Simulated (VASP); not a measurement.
A run of VASP 6.6.1 is set up as follows.

Contents of INCAR:

```
SYSTEM = FeNi3
PREC = Accurate
ENCUT = 520
EDIFF = 1E-7
ISMEAR = 0
SIGMA = 0.1
LREAL = .False.
LASPH = .True.
NELM = 100
ALGO = Fast
ISIF = 2
LWAVE = .False.
LCHARG = .True.
GGA = PS
LELF = .True.
LVHAR = .True.
NBANDS = 27
```

Contents of KPOINTS:

```
Automatic mesh
0
Gamma
  16 16 16
  0 0 0
```

The input POSCAR:

```
FeNi3
1.0
   -1.7669790000      1.7669790000      3.5395920000
    1.7669790000     -1.7669790000      3.5395920000
    1.7669790000      1.7669790000     -3.5395920000
Fe Ni
1 3
Direct
    0.0000000000      0.0000000000      0.0000000000
    0.5000000000      0.5000000000      0.0000000000
    0.7500000000      0.2500000000      0.5000000000
    0.2500000000      0.7500000000      0.5000000000
```

Potentials or basis: VASP PAW PBE potentials, release 64 (Fe, Ni).

Launch:

```bash
$ cat potpaw_PBE.64/Fe/POTCAR potpaw_PBE.64/Ni/POTCAR > POTCAR
$ mpirun -np 1 vasp_std > vasp.out
```

Task: Predict the pressure.

Result: -16.6 GPa.

Task: What does it give for the band gap on the k mesh?

Result: Zero (bands 19 and 20 overlap by 0.64 eV).

Stress tensor (GPa, compression positive):
```
-16.62   0.00   0.00
  0.00 -16.62   0.00
  0.00   0.00 -16.70
```

Caveat: the cell stands under tension; the PAW data sets were made with another functional, which shifts forces and pressure a little; the run has no spin polarisation. Spin polarisation is off, so any magnetic state and its effect on volume and gap are missing.

The PBEsol single point behind this (4 atoms in its input) took 5.1 min of wall time on one MPI rank of AMD EPYC 9R45 (Zen 5). The host was shared with other jobs.
